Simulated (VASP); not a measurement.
# AgCl (P4/nmm) in VASP: a series of runs

The runs below take AgCl through single point, with PBE.

All numbers are computed with VASP 6.6.1; they aren't measurements. Logs are shortened: lines on timing, memory, paths and dates and some standing lists are left out, and cuts for length are marked.

## 1. The cell of the first run

It takes space group P4/nmm (No. 129, tetragonal). Conventional cell: a = 5.307 Å, b = 5.307 Å, c = 4.654 Å, α = 90.00°, β = 90.00°, γ = 90.00°. Ag (site symmetry 4mm) has 4 Cl at 2.65 Å within 3.5 Å. Within 3.5 Å of Cl (site symmetry -4m2) lie 4 Ag at 2.65 Å.

## 2. Single point, PBE

INCAR reads:

```
SYSTEM = AgCl
ALGO = Normal
EDIFF = 1E-7
ENCUT = 520
GGA = PE
ISIF = 2
ISMEAR = 0
LASPH = .True.
LCHARG = .False.
LREAL = .False.
LWAVE = .False.
NBANDS = 46
NELM = 100
PREC = Accurate
SIGMA = 0.1
```

KPOINTS reads:

```
k-points
0
Gamma
  4 4 2
  0 0 0
```

POSCAR reads:

```
AgCl
1.0
    0.0000000000      0.0000000000      4.6544958210
    5.3070007107      0.0000000000      0.0000000000
    0.0000000000     10.6140014214      0.0000000000
Ag Cl
4 4
Direct
    0.9971637925      0.0000000000      0.2500000000
    0.9971637925      0.0000000000      0.7500000000
    0.0028362075      0.5000000000      0.0000000000
    0.0028362075      0.5000000000      0.5000000000
    0.0000000000      0.0000000000      0.0000000000
    0.0000000000      0.0000000000      0.5000000000
    0.0000000000      0.5000000000      0.2500000000
    0.0000000000      0.5000000000      0.7500000000
```

Potentials or basis: VASP PAW PBE potentials, release 64 (Ag, Cl).

Launch:

```bash
$ cat potpaw_PBE.64/Ag/POTCAR potpaw_PBE.64/Cl/POTCAR > POTCAR
$ mpirun -np 1 vasp_std > vasp.out
```

OUTCAR:

```text
SYSTEM = AgCl
   EDIFF = 1E-7
   ENCUT = 520
   GGA = PE
   ISIF = 2
   ISMEAR = 0
   LASPH = .True.
   LREAL = .False.
   NELM = 100
   PREC = Accurate

 ion  position               nearest neighbor table
   1  0.997  0.000  0.250-   5 2.65   6 2.65   7 2.65   7 2.65
   2  0.997  0.000  0.750-   5 2.65   6 2.65   8 2.65   8 2.65
   3  0.003  0.500  0.000-   5 2.65   7 2.65   8 2.65   5 2.65
   4  0.003  0.500  0.500-   6 2.65   7 2.65   8 2.65   6 2.65
   5  0.000  0.000  0.000-   1 2.65   2 2.65   3 2.65   3 2.65
   6  0.000  0.000  0.500-   1 2.65   2 2.65   4 2.65   4 2.65
   7  0.000  0.500  0.250-   1 2.65   3 2.65   4 2.65   1 2.65
   8  0.000  0.500  0.750-   2 2.65   3 2.65   4 2.65   2 2.65

  LATTYP: Found a simple orthorhombic cell.
 ALAT       =     4.6544958210
 B/A-ratio  =     1.1401880923
 C/A-ratio  =     2.2803761846

  Lattice vectors:

 A1 = (   0.0000000000,   0.0000000000,   4.6544958210)
 A2 = (   5.3070007107,   0.0000000000,   0.0000000000)
 A3 = (   0.0000000000,  10.6140014214,   0.0000000000)

Analysis of symmetry for initial positions (statically):
=====================================================================
 Subroutine PRICEL returns following result:

  LATTYP: Found a simple tetragonal cell.
 ALAT       =     5.3070007107
 C/A-ratio  =     0.8770482754

  Lattice vectors:

 A1 = (   5.3070007107,   0.0000000000,   0.0000000000)
 A2 = (   0.0000000000,   5.3070007107,   0.0000000000)
 A3 = (   0.0000000000,   0.0000000000,   4.6544958210)

   2 primitive cells build up your supercell.

 Routine SETGRP: Setting up the symmetry group for a
 simple orthorhombic supercell.

 Subroutine GETGRP returns: Found  8 space group operations
 (whereof  4 operations were pure point group operations)
 out of a pool of  8 trial point group operations.

The static configuration has the point symmetry C_2v.
 The point group associated with its full space group is D_2h.

Analysis of symmetry for dynamics (positions and initial velocities):
=====================================================================
 Subroutine PRICEL returns following result:

  LATTYP: Found a simple tetragonal cell.
 ALAT       =     5.3070007107
 C/A-ratio  =     0.8770482754

  Lattice vectors:

 A1 = (   5.3070007107,   0.0000000000,   0.0000000000)
 A2 = (   0.0000000000,   5.3070007107,   0.0000000000)
 A3 = (   0.0000000000,   0.0000000000,   4.6544958210)

[... 111 lines left out ...]
   IBRION =     -1    ionic relax: 0-MD 1-quasi-New 2-CG
   NFREE  =      0    steps in history (QN), initial steepest desc. (CG)
   ISIF   =      2    stress and relaxation
   ISYM   =      2    0-nonsym 1-usesym 2-fastsym
   POTIM  = 0.5000    time-step for ionic-motion
   TEBEG  =    0.0;   TEEND  =   0.0 temperature during run
   PSTRESS=    0.0 pullay stress
   NELECT =      72.0000    total number of electrons
   NUPDOWN=      -1.0000    fix difference up-down
   EMIN   =  10.00;   EMAX   =-10.00  energy-range for DOS
   EFERMI =   0.00;   METHOD = LEGACY
   ISMEAR =     0;   SIGMA  =   0.10  broadening in eV -4-tet -1-fermi 0-gaus
   EFERMI_NEDOS =   21; number of points for ismear=-14 and -15
   IALGO  =     38    algorithm
   IMIX   =      4    mixing-type and parameters
     AMIX     =   0.40;   BMIX     =  1.00
     AMIX_MAG =   1.60;   BMIX_MAG =  1.00
  volume/ion in A,a.u.               =      32.77       221.16
  Fermi-wavevector in a.u.,A,eV,Ry     =   1.064107  2.010871 15.406203  1.132324
  Thomas-Fermi vector in A             =   2.199614
   LORBIT       =      0    0 simple, 1 ext, 2 COOP (PROOUT), +10 PAW based schemes
   GGA     = PE    functional components
   LHFCALC =     F    Hartree Fock is set to
   AEXX    =    0.0000 exact exchange contribution
   IVDW    =     0    specifies the selected vdW correction
   LEPSILON=     F    determine dielectric tensor
   LRPA    =     F    only Hartree local field effects (RPA)
 non-spin polarized calculation
 Gauss-broadening in eV      SIGMA  =   0.10
  energy-cutoff  :      520.00
  volume of cell :      262.18
 maximum number of plane-waves:      7096
 NGX is ok and might be reduce to    36

 number of electron      71.9999986 magnetization

 Free energy of the ion-electron system (eV)
  ---------------------------------------------------
  ext. energy  EPLUGINS =         0.00000000
  ---------------------------------------------------
  free energy    TOTEN  =       -20.96138830 eV

  energy without entropy =      -20.96138584  energy(sigma->0) =      -20.96138707

 E-fermi :   1.3498     XC(G=0):  -7.4941

 val. band max:        1.0482454149   @ k =   0.5000   0.5000   0.0000
 cond. band min:       1.6204473755   @ k =   0.0000   0.0000   0.0000
 fundamental gap:      0.5722019606
 Fermi energy:         1.3498470393

 k-point     1 :       0.0000    0.0000    0.0000
  band No.  band energies     occupation
      1     -14.2397      2.00000
      2     -14.0101      2.00000
      3     -14.0101      2.00000
      4     -13.8944      2.00000
      5      -4.1037      2.00000
      6      -4.1037      2.00000
[... 871 lines left out ...]
     45       7.8497      0.00000
     46       7.8497      0.00000

------------------------ aborting loop because EDIFF is reached ----------------------------------------

  FORCE on cell =-STRESS in cart. coord.  units (eV):
  Direction    XX          YY          ZZ          XY          YZ          ZX
  --------------------------------------------------------------------------------------
  -------------------------------------------------------------------------------------
  Total       -0.1980851     -0.1980856     -0.0752487      0.0000000      0.0000000      0.0000000
  in kB       -1.2104909     -1.2104940     -0.4598419      0.0000000      0.0000000      0.0000000
  external PRESSURE =      -0.9602756 kB  Pullay stress =       0.0000000 kB

 VOLUME and BASIS-vectors are now :
 -----------------------------------------------------------------------------
  energy-cutoff  :      520.00
  volume of cell :      262.18
      direct lattice vectors                 reciprocal lattice vectors
     0.000000000  0.000000000  4.654495821     0.000000000  0.000000000  0.214846041
     5.307000711  0.000000000  0.000000000     0.188430350  0.000000000  0.000000000
     0.000000000 10.614001421  0.000000000     0.000000000  0.094215175  0.000000000

 POSITION                                       TOTAL-FORCE (eV/Angst)
 -----------------------------------------------------------------------------------
      0.00000      2.65350      4.64129         0.000000     -0.000000      0.002762
      0.00000      7.96050      4.64129         0.000000     -0.000000      0.002762
      2.65350      0.00000      0.01320         0.000000     -0.000000     -0.002762
      2.65350      5.30700      0.01320         0.000000     -0.000000     -0.002762
      0.00000      0.00000      0.00000        -0.000000      0.000000     -0.000001
      0.00000      5.30700      0.00000        -0.000000     -0.000000     -0.000001
      2.65350      2.65350      0.00000         0.000000     -0.000000      0.000001
      2.65350      7.96050      0.00000         0.000000     -0.000000      0.000001
 -----------------------------------------------------------------------------------
    total drift:                                0.000000     -0.000000      0.000000

  FREE ENERGIE OF THE ION-ELECTRON SYSTEM (eV)
  ---------------------------------------------------
  free  energy   TOTEN  =       -20.9613882988 eV

  energy  without entropy=      -20.9613858378  energy(sigma->0) =      -20.96138707
```

It took 1.7 min on 1 thread of Intel Xeon 6975P-C (Granite Rapids), shared host; peak memory 0.43 GiB.

What came out:

| Item | Value |
| --- | --- |
| Free energy | -20.9614 eV |
| Pressure | -0.1 GPa |
| Band gap on the k mesh | 0.57 eV |

Forces in eV/Å, atoms in the order of the input:
```
Ag   0.000  0.000  0.003
Ag   0.000  0.000  0.003
Ag   0.000  0.000 -0.003
Ag   0.000  0.000 -0.003
Cl   0.000  0.000  0.000
Cl   0.000  0.000  0.000
Cl   0.000  0.000  0.000
Cl   0.000  0.000  0.000
```

Caveat: semilocal functionals underestimate gaps, and a narrow one can read as zero.

## 3. Single point, PBE

INCAR reads:

```
SYSTEM = AgCl
PREC     = Accurate       ! precision mode
ENCUT    = 520            ! plane-wave cutoff, eV
EDIFF    = 1E-6           ! SCF threshold, eV
ISMEAR   = 0              ! smearing method
SIGMA    = 0.01           ! smearing width, eV
LREAL    = .False.        ! projectors in reciprocal space
LASPH    = .True.         ! aspherical terms in the spheres
NELM     = 100            ! most SCF steps
ALGO     = Normal         ! electronic algorithm
ISIF     = 2              ! what is computed and relaxed
LWAVE    = .False.        ! write WAVECAR
LCHARG   = .False.        ! write CHGCAR
GGA      = PE             ! functional
NBANDS   = 26             ! bands
```

KPOINTS reads:

```
regular mesh
0
Gamma
  8 8 10
  0 0 0
```

POSCAR reads:

```
AgCl
1.0
    5.3070007107      0.0000000000      0.0000000000
    0.0000000000      5.3070007107      0.0000000000
    0.0000000000      0.0000000000      4.6544958210
Ag Cl
2 2
Direct
    0.0000000000      0.5000000000     -0.0028362075
    0.5000000000      0.0000000000      1.0028362075
    0.0000000000      0.0000000000      0.0000000000
    0.5000000000      0.5000000000      0.0000000000
```

Potentials or basis: VASP PAW PBE potentials, release 64 (Ag, Cl).

Launch:

```bash
$ cat potpaw_PBE.64/Ag/POTCAR potpaw_PBE.64/Cl/POTCAR > POTCAR
$ mpirun -np 1 vasp_std > vasp.out
```

OUTCAR:

```text
SYSTEM = AgCl
   PREC = Accurate
   ENCUT = 520
   EDIFF = 1E-6
   ISMEAR = 0
   LREAL = .False.
   LASPH = .True.
   NELM = 100
   ISIF = 2
   GGA = PE

 ion  position               nearest neighbor table
   1  0.000  0.500  0.997-   3 2.65   4 2.65   3 2.65   4 2.65
   2  0.500  0.000  0.003-   3 2.65   4 2.65   4 2.65   3 2.65
   3  0.000  0.000  0.000-   1 2.65   2 2.65   1 2.65   2 2.65
   4  0.500  0.500  0.000-   1 2.65   2 2.65   2 2.65   1 2.65

  LATTYP: Found a simple tetragonal cell.
 ALAT       =     5.3070007107
 C/A-ratio  =     0.8770482754

  Lattice vectors:

 A1 = (   5.3070007107,   0.0000000000,   0.0000000000)
 A2 = (   0.0000000000,   5.3070007107,   0.0000000000)
 A3 = (   0.0000000000,   0.0000000000,   4.6544958210)

Analysis of symmetry for initial positions (statically):
=====================================================================
 Subroutine PRICEL returns:
 Original cell was already a primitive cell.

 Routine SETGRP: Setting up the symmetry group for a
 simple tetragonal supercell.
[... 170 lines left out ...]
  free energy    TOTEN  =       -10.48068684 eV

  energy without entropy =      -10.48068684  energy(sigma->0) =      -10.48068684

 E-fermi :   1.1526     XC(G=0):  -7.4942

 val. band max:        1.0482398169   @ k =   0.5000   0.5000   0.5000
 cond. band min:       1.6204112111   @ k =   0.0000   0.0000   0.0000
 fundamental gap:      0.5721713942
 Fermi energy:         1.1526078218

 k-point     1 :       0.0000    0.0000    0.0000
  band No.  band energies     occupation
      1     -14.2397      2.00000
      2     -13.8945      2.00000
      3      -3.2901      2.00000
      4      -3.2901      2.00000
      5      -2.3459      2.00000
      6      -1.9919      2.00000
[... 685 lines left out ...]
     25       9.1670      0.00000
     26       9.1670      0.00000

 [... further k-points ...]

------------------------ aborting loop because EDIFF is reached ----------------------------------------

  FORCE on cell =-STRESS in cart. coord.  units (eV):
  Direction    XX          YY          ZZ          XY          YZ          ZX
  --------------------------------------------------------------------------------------
  -------------------------------------------------------------------------------------
  Total       -0.1012385     -0.1012385     -0.0377836      0.0000000      0.0000000      0.0000000
  in kB       -1.2373293     -1.2373293     -0.4617887      0.0000000      0.0000000      0.0000000
  external PRESSURE =      -0.9788158 kB  Pullay stress =       0.0000000 kB

 VOLUME and BASIS-vectors are now :
 -----------------------------------------------------------------------------
  energy-cutoff  :      520.00
  volume of cell :      131.09
      direct lattice vectors                 reciprocal lattice vectors
     5.307000711  0.000000000  0.000000000     0.188430350  0.000000000  0.000000000
     0.000000000  5.307000711  0.000000000     0.000000000  0.188430350  0.000000000
     0.000000000  0.000000000  4.654495821     0.000000000  0.000000000  0.214846041

 POSITION                                       TOTAL-FORCE (eV/Angst)
 -----------------------------------------------------------------------------------
      0.00000      2.65350      4.64129         0.000000     -0.000000      0.002757
      2.65350      0.00000      0.01320         0.000000      0.000000     -0.002757
      0.00000      0.00000      0.00000         0.000000     -0.000000      0.000000
      2.65350      2.65350      0.00000         0.000000      0.000000      0.000000
 -----------------------------------------------------------------------------------
    total drift:                               -0.000000      0.000000      0.000000

  FREE ENERGIE OF THE ION-ELECTRON SYSTEM (eV)
  ---------------------------------------------------
  free  energy   TOTEN  =       -10.4806868417 eV

  energy  without entropy=      -10.4806868417  energy(sigma->0) =      -10.48068684
```

Run time: 97 s. Hardware: 1 thread of Intel Xeon 6975P-C (Granite Rapids), shared host; peak memory 0.4 GiB.

What came out:

| Item | Value |
| --- | --- |
| Free energy | -10.4807 eV |
| Pressure | -0.1 GPa |
| Band gap on the k mesh | 0.57 eV |

Forces on the atoms (eV/Å):
```
Ag   0.000  0.000  0.003
Ag   0.000  0.000 -0.003
Cl   0.000  0.000  0.000
Cl   0.000  0.000  0.000
```

Levels at points of the mesh, in eV from the valence-band top:
```csv
k point,band 15,band 16,band 17,band 18,band 19,band 20,band 21,band 22
"(0.00, 0.00, 0.00)",-2.80,-2.54,-2.47,-2.45,0.57,1.63,6.48,7.69
"(0.50, 0.00, 0.00)",-1.97,-1.97,-1.78,-1.78,3.21,3.21,6.42,6.42
"(0.50, 0.50, 0.00)",-1.64,-1.64,-0.01,-0.01,4.57,4.57,4.63,4.63
"(0.00, 0.00, 0.50)",-2.81,-2.70,-2.54,-2.45,1.56,2.24,4.04,5.80
"(0.50, 0.00, 0.50)",-2.11,-2.11,-1.61,-1.61,4.00,4.00,4.19,4.19
"(0.50, 0.50, 0.50)",-1.75,-1.75,0.00,0.00,3.40,3.40,5.56,5.56
```

Caveat: semilocal functionals underestimate gaps, and a narrow one can read as zero. A k mesh can miss the band edges.
